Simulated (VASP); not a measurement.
Write the native input for VASP 6.6.1 that does the following.

| Property | Result |
| --- | --- |
| Task | relaxation of volume and atoms at fixed shape |
| Functional | PBEsol |
| Potentials or basis | VASP PAW PBE potentials, release 64 (O, Mg, Ca_sv) |
| Cutoff | 600 eV |
| k mesh | 1 × 1 × 1, shifted |
| Occupations | fermi-dirac, width 0.05 eV |
| Spin | no spin polarisation |
| Dipole correction | no |
| Further INCAR settings | LREAL = Auto; ALGO = Normal; EDIFF = 1e-07; ISYM = 0; IBRION = 2; EDIFFG = -0.03; NSW = 100; ISIF = 8 |

The structure of Ca9Mg7O16 lies in POSCAR:

```
Ca9Mg7O16
1.0
    9.0483870000      0.0000000000      0.0000000000
    0.0000000000      9.0483870000      0.0000000000
    0.0000000000      0.0000000000      9.0483870000
O Mg Ca
32 14 18
Direct
    0.2492400000      0.9950190000      0.9968080000
    0.2486680000      0.9980140000      0.5014930000
    0.2509060000      0.4990750000      0.0005970000
    0.2484110000      0.4997590000      0.5015770000
    0.7507180000      0.9974240000      0.0037070000
    0.7517480000      0.0012900000      0.5003310000
    0.7492710000      0.5010440000      0.9971980000
    0.7510910000      0.4953310000      0.4991940000
    0.9977010000      0.2470450000      0.0007060000
    0.9998880000      0.2498050000      0.5005800000
    0.0013930000      0.7467140000      0.9965690000
    0.9985720000      0.7503530000      0.5016500000
    0.5018920000      0.2534080000      0.9994570000
    0.4946670000      0.2515410000      0.4943970000
    0.5015250000      0.7493210000      0.0014470000
    0.4981570000      0.7440590000      0.5004960000
    0.0010010000      0.0004570000      0.2490760000
    0.9981310000      0.9983470000      0.7527130000
    0.9974940000      0.5046600000      0.2487930000
    0.0005540000      0.5028900000      0.7509230000
    0.4987190000      0.0001950000      0.2480070000
    0.5046560000      0.9986650000      0.7504240000
    0.4971810000      0.4998710000      0.2506810000
    0.4999690000      0.5002610000      0.7460090000
    0.2472920000      0.2520740000      0.2481650000
    0.2518200000      0.2511720000      0.7529190000
    0.2513530000      0.7498490000      0.2483930000
    0.2492560000      0.7460060000      0.7554560000
    0.7482410000      0.2468570000      0.2514360000
    0.7478240000      0.2488440000      0.7508550000
    0.7500170000      0.7490800000      0.2531230000
    0.7485390000      0.7519440000      0.7466120000
    0.0018470000      0.0019670000      0.9971190000
    0.5006610000      0.0025210000      0.0030620000
    0.5003040000      0.5008540000      0.0011140000
    0.2483160000      0.2515720000      0.4997290000
    0.2445460000      0.7492770000      0.5000300000
    0.7494270000      0.2472970000      0.5019990000
    0.2470850000      0.9970630000      0.2503010000
    0.2498530000      0.4983100000      0.2505390000
    0.7490720000      0.9993030000      0.2508140000
    0.7436750000      0.4985430000      0.2508140000
    0.9956480000      0.2504050000      0.7497280000
    0.9970590000      0.7466390000      0.7455080000
    0.4959520000      0.2480110000      0.7493020000
    0.5004940000      0.7538160000      0.7495460000
    0.0008250000      0.9989060000      0.5009470000
    0.0012330000      0.5009770000      0.0024930000
    0.9999720000      0.5011900000      0.4980420000
    0.5008900000      0.9983140000      0.5015330000
    0.5015850000      0.4992290000      0.4985970000
    0.2478470000      0.2499100000      0.9998660000
    0.2495480000      0.7504480000      0.0036110000
    0.7513490000      0.2484000000      0.9956240000
    0.7495350000      0.7502490000      0.0012150000
    0.7522870000      0.7512500000      0.5004650000
    0.2487590000      0.0005410000      0.7524000000
    0.2509430000      0.5012950000      0.7477080000
    0.7507740000      0.0015680000      0.7455450000
    0.7463210000      0.5026950000      0.7482280000
    0.9998810000      0.2492390000      0.2522530000
    0.9952920000      0.7489180000      0.2497410000
    0.4974810000      0.2505350000      0.2488800000
    0.5035310000      0.7504670000      0.2520950000
```

One way to write it, as run:

INCAR

```
SYSTEM = Ca9Mg7O16
PREC = Accurate
ENCUT = 600
EDIFF = 1E-7
ISMEAR = -1
SIGMA = 0.05
LREAL = Auto
LASPH = .True.
NELM = 80
ALGO = Normal
ISIF = 8
LWAVE = .False.
LCHARG = .False.
GGA = PS
IBRION = 2
NSW = 100
EDIFFG = -0.03
ISYM = 0
LUSENCCL = .False.
```

KPOINTS

```
Automatic mesh
0
Gamma
  1 1 1
  0.25 0.25 0.25
```

Potentials or basis: VASP PAW PBE potentials, release 64 (O, Mg, Ca_sv).

Command:

```bash
$ cat potpaw_PBE.64/O/POTCAR potpaw_PBE.64/Mg/POTCAR potpaw_PBE.64/Ca_sv/POTCAR > POTCAR
$ mpirun -np 1 vasp_std > vasp.out
```

It gave:

```
Relaxed volume                        : 11.85 Å³/atom
Relaxed cell                          : a = 9.121 Å, b = 9.121 Å, c = 9.121 Å, α = 90.00°, β = 90.00°, γ = 90.00°
Space group after relaxing (to 0.1 Å) : C222_1 (No. 20)
Energy gained by relaxing             : 53.8 meV/atom
Ionic steps                           : 12
Pressure after relaxing               : 0.0 GPa
Largest force after relaxing          : 0.024 eV/Å
Band gap on the k mesh                : 5.04 eV
```

Caveat: the PAW data sets were made with another functional, which shifts forces and pressure a little; a shifted mesh leaves out Γ, where band edges can lie.

Run time: 52 min on 1 × NVIDIA H100 80GB with 1 thread of AMD EPYC 7R13 Processor (Zen 3) (shared host), peak memory 1.9 GiB.
